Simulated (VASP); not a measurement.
# ReP (Fm-3m) in VASP: settings compared, part 2 of 2

VASP 6.6.1.

## 3. Single point, r2SCAN (14.05 Å³/atom)

This run uses another cell than the first one, of 14.05 Å³/atom.

POSCAR

```
ReP
1.0
    0.0000000000      2.4127948856      2.4127948856
    2.4127948856      0.0000000000      2.4127948856
    2.4127948856      2.4127948856      0.0000000000
Re P
1 1
Direct
    0.5000000000      0.5000000000      0.5000000000
    0.0000000000      0.0000000000      0.0000000000
```

INCAR.step1

```
SYSTEM = ReP
ALGO     = Normal         ! electronic algorithm
EDIFF    = 1E-4           ! SCF threshold, eV
ENCUT    = 520            ! plane-wave cutoff, eV
GGA      = PE             ! functional
ISMEAR   = 0              ! smearing method
LASPH    = .True.         ! aspherical terms in the spheres
LCHARG   = .False.        ! write CHGCAR
LREAL    = .False.        ! projectors in reciprocal space
LWAVE    = .True.         ! write WAVECAR
NBANDS   = 13             ! bands
NELM     = 100            ! most SCF steps
PREC     = Accurate       ! precision mode
SIGMA    = 0.05           ! smearing width, eV
```

INCAR.step2

```
SYSTEM = ReP
ALGO     = Normal         ! electronic algorithm
EDIFF    = 1E-7           ! SCF threshold, eV
ENCUT    = 520            ! plane-wave cutoff, eV
ISIF     = 2              ! what is computed and relaxed
ISMEAR   = 0              ! smearing method
ISTART   = 1            
LASPH    = .True.         ! aspherical terms in the spheres
LCHARG   = .False.        ! write CHGCAR
LMIXTAU  = .True.       
LREAL    = .False.        ! projectors in reciprocal space
LWAVE    = .False.        ! write WAVECAR
METAGGA  = R2SCAN         ! meta-GGA
NBANDS   = 13             ! bands
NELM     = 100            ! most SCF steps
PREC     = Accurate       ! precision mode
SIGMA    = 0.05           ! smearing width, eV
```

KPOINTS

```
k-points
0
Gamma
  12 12 12
  0 0 0
```

Potentials or basis: VASP PAW PBE potentials, release 64 (Re, P).

On the command line:

```bash
$ cat potpaw_PBE.64/Re/POTCAR potpaw_PBE.64/P/POTCAR > POTCAR
$ cp INCAR.step1 INCAR
$ mpirun -np 1 vasp_std > vasp.out
$ cp INCAR.step2 INCAR
$ mpirun -np 1 vasp_std > vasp.out
```

OUTCAR:

```text
SYSTEM = ReP
   EDIFF = 1E-7
   ENCUT = 520
   ISIF = 2
   ISMEAR = 0
   ISTART = 1
   LASPH = .True.
   LREAL = .False.
   METAGGA = R2SCAN
   NELM = 100
   PREC = Accurate

 ion  position               nearest neighbor table
   1  0.500  0.500  0.500-   2 2.41   2 2.41   2 2.41   2 2.41   2 2.41   2 2.41
   2  0.000  0.000  0.000-   1 2.41   1 2.41   1 2.41   1 2.41   1 2.41   1 2.41

  LATTYP: Found a face centered cubic cell.
 ALAT       =     4.8255897712

  Lattice vectors:

 A1 = (   0.0000000000,   2.4127948856,   2.4127948856)
 A2 = (   2.4127948856,   0.0000000000,   2.4127948856)
 A3 = (   2.4127948856,   2.4127948856,   0.0000000000)

Analysis of symmetry for initial positions (statically):
=====================================================================
 Subroutine PRICEL returns:
 Original cell was already a primitive cell.

 Routine SETGRP: Setting up the symmetry group for a
 face centered cubic supercell.

 Subroutine GETGRP returns: Found 48 space group operations
 (whereof 48 operations were pure point group operations)
 out of a pool of 48 trial point group operations.

The static configuration has the point symmetry O_h .

Analysis of symmetry for dynamics (positions and initial velocities):
=====================================================================
 Subroutine PRICEL returns:
 Original cell was already a primitive cell.

 Routine SETGRP: Setting up the symmetry group for a
 face centered cubic supercell.

 Subroutine GETGRP returns: Found 48 space group operations
 (whereof 48 operations were pure point group operations)
 out of a pool of 48 trial point group operations.

The dynamic configuration has the point symmetry O_h .

 Subroutine INISYM returns: Found 48 space group operations
 (whereof 48 operations are pure point group operations),
 and found     1 'primitive' translations

----------------------------------------------------------------------------------------

                                     Primitive cell

  volume of cell :      28.0926

  direct lattice vectors                    reciprocal lattice vectors
[... 120 lines left out ...]
  energy-cutoff  :      520.00
  volume of cell :       28.09
 maximum number of plane-waves:       769
 NGX is ok and might be reduce to    28

 number of electron      11.9999999 magnetization

 Free energy of the ion-electron system (eV)
  ---------------------------------------------------
  ext. energy  EPLUGINS =         0.00000000
  ---------------------------------------------------
  free energy    TOTEN  =       -60.06687546 eV

  energy without entropy =      -60.06371771  energy(sigma->0) =      -60.06529659

 E-fermi :   9.7211     XC(G=0): -13.5712

 val. band max:        9.7038912274   @ k =   0.0833   0.0833   0.0000
 cond. band min:       9.7304762801   @ k =  -0.4167   0.3333   0.0833
 fundamental gap:      0.0265850527
 Fermi energy:         9.7211016087

 k-point     1 :       0.0000    0.0000    0.0000
  band No.  band energies     occupation
      1      -6.1417      2.00000
      2       6.4506      2.00000
      3       6.4506      2.00000
      4       6.4506      2.00000
      5       6.9105      2.00000
      6       6.9105      2.00000
      7       9.3416      2.00000
      8       9.3416      2.00000
      9       9.3416      2.00000
     10      17.3099      0.00000
     11      19.5393      0.00000
     12      24.2150      0.00000
     13      24.2150      0.00000
[... 354 lines left out ...]
  band No.  band energies     occupation
      1      -2.5403      2.00000
      2       0.8081      2.00000
      3       3.4740      2.00000
      4       3.6840      2.00000
      5       9.1950      2.00000
      6       9.2554      2.00000
      7       9.9824      0.00000
      8      13.6234      0.00000
      9      15.1128      0.00000
     10      15.2154      0.00000
     11      19.1182      0.00000
     12      19.6933      0.00000
     13      21.6216      0.00000

 [... further k-points ...]

------------------------ aborting loop because EDIFF is reached ----------------------------------------

  FORCE on cell =-STRESS in cart. coord.  units (eV):
  Direction    XX          YY          ZZ          XY          YZ          ZX
  --------------------------------------------------------------------------------------
  -------------------------------------------------------------------------------------
  Total        2.0612822      2.0612822      2.0612822      0.0000000      0.0000000     -0.0000000
  in kB      117.5592538    117.5592538    117.5592538      0.0000000      0.0000000     -0.0000000
  external PRESSURE =     117.5592538 kB  Pullay stress =       0.0000000 kB

 VOLUME and BASIS-vectors are now :
 -----------------------------------------------------------------------------
  energy-cutoff  :      520.00
  volume of cell :       28.09
      direct lattice vectors                 reciprocal lattice vectors
     0.000000000  2.412794886  2.412794886    -0.207228556  0.207228556  0.207228556
     2.412794886  0.000000000  2.412794886     0.207228556 -0.207228556  0.207228556
     2.412794886  2.412794886  0.000000000     0.207228556  0.207228556 -0.207228556

 POSITION                                       TOTAL-FORCE (eV/Angst)
 -----------------------------------------------------------------------------------
      2.41279      2.41279      2.41279         0.000000     -0.000000      0.000000
      0.00000      0.00000      0.00000         0.000000      0.000000     -0.000000
 -----------------------------------------------------------------------------------
    total drift:                                0.000000      0.000000      0.000000

  FREE ENERGIE OF THE ION-ELECTRON SYSTEM (eV)
  ---------------------------------------------------
  free  energy   TOTEN  =       -60.0668754562 eV

  energy  without entropy=      -60.0637177142  energy(sigma->0) =      -60.06529659
```

OUTCAR.step1:

```text
SYSTEM = ReP
   EDIFF = 1E-4
   ENCUT = 520
   GGA = PE
   ISMEAR = 0
   LASPH = .True.
   LREAL = .False.
[... 605 lines left out ...]
      2.41279      2.41279      2.41279         0.000000      0.000000      0.000000
      0.00000      0.00000      0.00000        -0.000000     -0.000000     -0.000000
 -----------------------------------------------------------------------------------
    total drift:                                0.000000      0.000000      0.000000

  FREE ENERGIE OF THE ION-ELECTRON SYSTEM (eV)
  ---------------------------------------------------
  free  energy   TOTEN  =       -16.4817540831 eV

  energy  without entropy=      -16.4786299755  energy(sigma->0) =      -16.48019203
```

Run time: 63 s. Hardware: 1 thread of Intel Xeon 6975P-C (Granite Rapids), shared host; peak memory 0.19 GiB.

Results:

* Free energy: -60.0669 eV
* Pressure: 11.8 GPa
* Band gap on the k mesh: zero (bands 6 and 7 overlap by 0.82 eV)

Caveat: the cell stands under pressure; the PAW data sets were made with another functional, which shifts forces and pressure a little; spin-orbit coupling is left out, which moves the levels of the heavy elements.

## 4. Single point, r2SCAN (14.34 Å³/atom)

This run uses another cell than the first one, of 14.34 Å³/atom.

POSCAR

```
ReP
1.0
    0.0000000000      2.4294353762      2.4294353762
    2.4294353762      0.0000000000      2.4294353762
    2.4294353762      2.4294353762      0.0000000000
Re P
1 1
Direct
    0.5000000000      0.5000000000      0.5000000000
    0.0000000000      0.0000000000      0.0000000000
```

INCAR.step1

```
  PREC = Accurate
  ENCUT = 520
  ISMEAR = 0
  SIGMA = 0.05
  LREAL = False
  LASPH = True
  NELM = 80
  NBANDS = 13
  GGA = PE
  ALGO = Normal
  EDIFF = 1E-4
  LWAVE = True
  LCHARG = False
```

INCAR.step2

```
  PREC = Accurate
  ENCUT = 520
  EDIFF = 1E-6
  ISMEAR = 0
  SIGMA = 0.05
  LREAL = False
  LASPH = True
  NELM = 80
  ALGO = Normal
  ISIF = 2
  LWAVE = False
  LCHARG = True
  METAGGA = R2SCAN
  LMIXTAU = True
  LELF = True
  LVHAR = True
  NBANDS = 13
  ISTART = 1
```

KPOINTS

```
Automatic mesh
0
Gamma
  12 12 12
```

On the command line:

```bash
$ cat potpaw_PBE.64/Re/POTCAR potpaw_PBE.64/P/POTCAR > POTCAR
$ cp INCAR.step1 INCAR
$ mpirun -np 1 vasp_std > vasp.out
$ cp INCAR.step2 INCAR
$ mpirun -np 1 vasp_std > vasp.out
```

Run time: 56 s. Hardware: 1 thread of Intel Xeon 6975P-C (Granite Rapids), shared host; peak memory 0.18 GiB.

It converged, with:

```yaml
Free_energy: -60.0997 eV
Pressure: 6.1 GPa
Band_gap_on_the_k_mesh: zero (bands 6 and 7 overlap by 0.81 eV)
```

Levels at points of the mesh, in eV from the Fermi level:
```csv
k point,band 4,band 5,band 6,band 7,band 8,band 9
"(0.00, 0.00, 0.00)",-3.15,-2.71,-2.71,-0.38,-0.38,-0.38
"(0.50, 0.00, 0.00)",-6.14,-0.25,-0.25,0.71,3.74,6.56
"(0.50, 0.50, 0.00)",-2.80,-2.80,-1.48,0.57,0.57,0.64
```

Caveat: the cell stands under pressure; the PAW data sets were made with another functional, which shifts forces and pressure a little; spin-orbit coupling is left out, which moves the levels of the heavy elements.

## 5. Overview

| level | cell | gap on the mesh (eV) | pressure (GPa) |
| --- | --- | --- | --- |
| PBEsol | a = 3.459 Å, angles 60.0°, 2 atoms | none | -2.0 |
| r2SCAN | a = 3.412 Å, angles 60.0°, 2 atoms | none | 11.8 |
| r2SCAN | a = 3.436 Å, angles 60.0°, 2 atoms | none | 6.1 |

Alike in all rows: task single point; potentials or basis VASP PAW PBE potentials, release 64 (Re, P); no spin polarisation; k mesh 12 × 12 × 12; cutoff (eV) 520; smearing gaussian 0.05 eV.

Caveats: the PAW data sets were made with another functional, which shifts forces and pressure a little; spin-orbit coupling is left out, which moves the levels of the heavy elements; the cell stands under pressure (at least some runs).

Total energies depend on the potentials used, so only differences within one code and one set of settings carry meaning.

The gap in the log of VASP goes by the Fermi energy; the results here count the filled bands.